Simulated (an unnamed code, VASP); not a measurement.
# ScAl7N8: VASP beside the unnamed code

The input POSCAR:

```
ScAl7N8
1.0
    3.1604906363     -0.0042257669      5.0183552306
    3.1604906363      0.0042257669     -5.0183552306
   -3.1604906363      5.4816271140     -0.0046172641
Sc Al N
1 7 8
Direct
    0.1398349543      0.1937556421      0.3335905874
    0.1404101432      0.1936103481      0.8334203917
    0.6399581976      0.6930759048      0.3330340934
    0.6398100526      0.6930102575      0.8334203917
    0.0569173611      0.6098611476      0.1663061707
    0.5564450142      0.1093888006      0.1663061707
    0.0566433123      0.6104921018      0.6671354231
    0.5572045159      0.1096116930      0.6668162178
    0.3854276291      0.9481173648      0.3335449849
    0.8845318205      0.4487124516      0.3332442631
    0.3842777371      0.9494319170      0.8332506157
    0.8838187076      0.4489728875      0.8332506157
    0.3015211184      0.3669014153      0.1655453712
    0.3012750415      0.3675618824      0.6688369329
    0.7986439468      0.8640242438      0.1655453712
    0.8012804479      0.8654719420      0.6667523989
```

INCAR.step1

```
SYSTEM = ScAl7N8
ALGO = Normal ; EDIFF = 1E-4
ENCUT = 520 ; GGA = PE
ISMEAR = 0 ; LASPH = .True.
LCHARG = .False. ; LREAL = Auto
LWAVE = .True. ; NBANDS = 50
NELM = 80 ; PREC = Accurate
SIGMA = 0.01
```

Contents of INCAR.step2:

```
SYSTEM = ScAl7N8
ALGO = Normal ; EDIFF = 1E-6
ENCUT = 520 ; ISIF = 2
ISMEAR = 0 ; ISTART = 1
LASPH = .True. ; LCHARG = .True.
LELF = .True. ; LMIXTAU = .True.
LREAL = Auto ; LVHAR = .True.
LWAVE = .False. ; METAGGA = R2SCAN
NBANDS = 50 ; NELM = 80
PREC = Accurate ; SIGMA = 0.01
```

File KPOINTS:

```
k-points
0
Gamma
  6 6 6
  0 0 0
```

Input for the unnamed code:

```yaml
crystal:
  lattice:
    - [3.1604906363, -0.0042257669, 5.0183552306]
    - [3.1604906363, 0.0042257669, -5.0183552306]
    - [-3.1604906363, 5.481627114, -0.0046172641]
  atoms:
    - { symbol: Sc, position: [0.1398349543, 0.1937556421, 0.3335905874] }
    - { symbol: Al, position: [0.1404101432, 0.1936103481, 0.8334203917] }
    - { symbol: Al, position: [0.6399581976, 0.6930759048, 0.3330340934] }
    - { symbol: Al, position: [0.6398100526, 0.6930102575, 0.8334203917] }
    - { symbol: Al, position: [0.0569173611, 0.6098611476, 0.1663061707] }
    - { symbol: Al, position: [0.5564450142, 0.1093888006, 0.1663061707] }
    - { symbol: Al, position: [0.0566433123, 0.6104921018, 0.6671354231] }
    - { symbol: Al, position: [0.5572045159, 0.109611693, 0.6668162178] }
    - { symbol: "N", position: [0.3854276291, 0.9481173648, 0.3335449849] }
    - { symbol: "N", position: [0.8845318205, 0.4487124516, 0.3332442631] }
    - { symbol: "N", position: [0.3842777371, 0.949431917, 0.8332506157] }
    - { symbol: "N", position: [0.8838187076, 0.4489728875, 0.8332506157] }
    - { symbol: "N", position: [0.3015211184, 0.3669014153, 0.1655453712] }
    - { symbol: "N", position: [0.3012750415, 0.3675618824, 0.6688369329] }
    - { symbol: "N", position: [0.7986439468, 0.8640242438, 0.1655453712] }
    - { symbol: "N", position: [0.8012804479, 0.865471942, 0.6667523989] }
basis:
  ecutwfc: 500
  xc_grid: 2
kpoints:
  mp_grid: { grid: [6, 6, 6] }
hamiltonian:
  xc: r2scan
  pseudopotentials: { kind: paw, paw: { folder: soft_1 } }
scf:
  occupations: { method: fixed }
output:
  forces: true
  stress: true
  eigenvalues: true
  polarization: {}
```

Change from the starting cell: polar distortion scaled by 0.10.

Alike in both runs: task single point; functional r2SCAN; k mesh 6 × 6 × 6; no spin polarisation.

```csv
,VASP,unnamed code
version,VASP 6.6.1,unnamed code
potentials or method,"VASP PAW PBE potentials, release 64 (Sc_sv, Al, N)","scalar-relativistic, plane waves, PAW"
plane-wave cutoff (eV),520,500
occupations,"gaussian, width 0.01 eV",fixed
valence electrons in the cell,72,72
```

VASP gave:

```
gap on the k mesh at the Fermi level (eV)                     : 2.96
least direct gap on the mesh (eV)                             : 2.96
pressure (GPa)                                                : 8.5
traceless stress, the component that is largest in VASP (GPa) : -21.78
rms of the force components (eV/Å)                            : 1.206
```

Task: What did the unnamed code give for the same quantities?

Result: gap on the k mesh at the Fermi level (eV): 2.94; least direct gap on the mesh (eV): 2.94; pressure (GPa): 8.4; traceless stress, the component that is largest in VASP (GPa): -21.32; rms of the force components (eV/Å): 1.155.

VASP's potentials were made for PBE, not for r2SCAN. Atom by atom the forces differ by 0.052 eV/Å (rms over components).

How long it took:

|  | VASP | unnamed code |
| --- | --- | --- |
| wall time | not given | 14 s |
| run on | 1 core | 8 threads |
| processor | Intel Xeon 6975P-C (Granite Rapids) | AMD EPYC 9R45 (Zen 5) |
| launch command | `mpirun -np 1 vasp_std > vasp.out` | `dft run input.yaml --threads 8 --pin off --max-ram 24576MiB --backend cpu --events-out ev --progress --plain --runs-dir out` |

Each run was timed once on a host shared with other jobs, which can slow it. A run may also have computed things that aren't shown. The unnamed code was a development build. These times show the scale of the cost.
